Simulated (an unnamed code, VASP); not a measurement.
**Zr4Ge3 in VASP and in the unnamed code**

```
Zr Ge
1.0
     5.52953    0.00000    0.00000
    -2.76476    4.78871    0.00000
     0.00000    0.00000    5.10759
Zr Ge
4 3
Direct
  0.00000 0.00000 0.25731
  0.00000 0.00000 0.74269
  0.33333 0.66667 0.50000
  0.66667 0.33333 0.50000
  0.50000 0.00000 0.00000
  0.00000 0.50000 0.00000
  0.50000 0.50000 0.00000
```

Alike in both runs: task single point; functional PBE; k mesh 12 × 12 × 8; occupations gaussian, width 0.1 eV; no spin polarisation.

```csv
,VASP,unnamed code
version,VASP 6.6.1,unnamed code
potentials or method,"VASP PAW PBE potentials, release 64 (Zr_sv, Ge_d)","scalar-relativistic, plane waves, PAW"
plane-wave cutoff (eV),620,420
valence electrons in the cell,90,90
```

The unnamed code gave:

```
gap on the k mesh at the Fermi level (eV)                     : none
pressure (GPa)                                                : 0.0
traceless stress, the component that is largest in VASP (GPa) : -0.02
rms of the force components (eV/Å)                            : 0.001
```

Problem. Which values does VASP return?

Solution. gap on the k mesh at the Fermi level (eV): none; pressure (GPa): 0.2; traceless stress, the component that is largest in VASP (GPa): 0.07; rms of the force components (eV/Å): 0.005.

Atom by atom the forces differ by 0.006 eV/Å (rms over components). A gap of «none» marks a metal or a gap that the smearing closes.

Time and hardware:

- unnamed code: 189 s of wall time on 1 thread of an Arm Neoverse V1, started by `dft run input.yaml --threads 1 --pin off --max-ram 2560MiB --backend cpu --events-out ev --progress --plain --runs-dir out`.

Each run was timed once on a host shared with other jobs, which can slow it. A time includes anything else that the run computed. The unnamed code was a development build. These times show the scale of the cost.
